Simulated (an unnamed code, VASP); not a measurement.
Hf2H3: VASP beside the unnamed code

INCAR

```
SYSTEM = Hf2H3
PREC = Accurate ; ENCUT = 600
EDIFF = 1E-7 ; ISMEAR = 0
SIGMA = 0.1 ; LREAL = .FALSE.
LASPH = .TRUE. ; NELM = 100
ALGO = Normal ; ISIF = 3
LWAVE = .FALSE. ; LCHARG = .FALSE.
GGA = PE ; IBRION = 2
NSW = 90 ; EDIFFG = -0.04
```

Contents of KPOINTS:

```
regular mesh
0
G
  6 6 4
  0 0 0
```

POSCAR

```
Hf2H3
1.0
    3.4666411700      0.0000000000      0.0000000000
   -1.7333205800      3.0021993200      0.0000000000
    0.0000000000      0.0000000000      6.7681162800
Hf H
2 3
Direct
    0.0000000000      0.0000000000      0.2294663400
    0.0000000000      0.0000000000      0.7705336600
    0.3333333300      0.6666666700      0.0000000000
    0.6666666700      0.3333333300      0.0000000000
    0.0000000000      0.0000000000      0.5000000000
```

Input for the unnamed code:

```yaml
crystal:
  lattice:
    - [3.46664117, 0.0, 0.0]
    - [-1.73332058, 3.00219932, 0.0]
    - [0.0, 0.0, 6.76811628]
  atoms:
    - { symbol: Hf, position: [0.0, 0.0, 0.22946634] }
    - { symbol: Hf, position: [0.0, 0.0, 0.77053366] }
    - { symbol: H, position: [0.33333333, 0.66666667, 0.0] }
    - { symbol: H, position: [0.66666667, 0.33333333, 0.0] }
    - { symbol: H, position: [0.0, 0.0, 0.5] }
basis:
  ecutwfc: 420
kpoints:
  mp_grid: { grid: [6, 6, 4] }
hamiltonian:
  xc: pbe
scf:
  occupations: { method: gaussian, width: 0.1 }
  lower_state_search: "off"
output:
  forces: true
  stress: true
  eigenvalues: true
relax:
  adjacent_minimum: "off"
  f_tol: 0.04
  max_steps: 70
  cell: { stress_tol: 0.4 }
```

Alike in both runs: task relaxation of cell and atoms; functional PBE; k mesh 6 × 6 × 4; occupations gaussian, width 0.1 eV; no spin polarisation.

|  | VASP | unnamed code |
| --- | --- | --- |
| version | VASP 6.6.1 | unnamed code |
| potentials or method | VASP PAW PBE potentials, release 64 (Hf_pv, H), cutoff 600 eV | scalar-relativistic, plane waves, PAW |
| valence electrons in the cell | 23 | 55 |

```csv
,VASP,unnamed code,unnamed code less VASP
"gap on the k mesh at the Fermi level, each at its own relaxed structure (eV)",none,none,-
relaxed volume (Å³/atom),11.31,11.41,+0.100
relaxed cell length with the largest relative difference (Å),3.156,3.167,+0.0106
```

A gap of «none» marks a metal or a gap that the smearing closes. VASP's potentials hold 23 valence electrons a cell and the unnamed code's 55, so a difference there can come from the potentials and not from the codes.

Spin-orbit coupling is off throughout. Noted on VASP's run: the volume moved by over 15 %.

Time and hardware:

|  | VASP | unnamed code |
| --- | --- | --- |
| wall time | not given | 38 s |
| run on | 1 core | 1 thread |
| processor | Intel Xeon Platinum 8559C (Emerald Rapids) | Intel Xeon at 2.5 GHz (Skylake/Cascade Lake) |
| launch command | `mpirun -np 1 vasp_std > vasp.out` | `dft run input.yaml --threads 1 --pin off --max-ram 2560MiB --backend cpu --events-out ev --progress --plain --runs-dir out` |

Each time is that of a single run on a host shared with other jobs, which can slow it. The unnamed code's time covers its whole relaxation, of 6 steps. The unnamed code was a development build. These times show the scale of the cost.
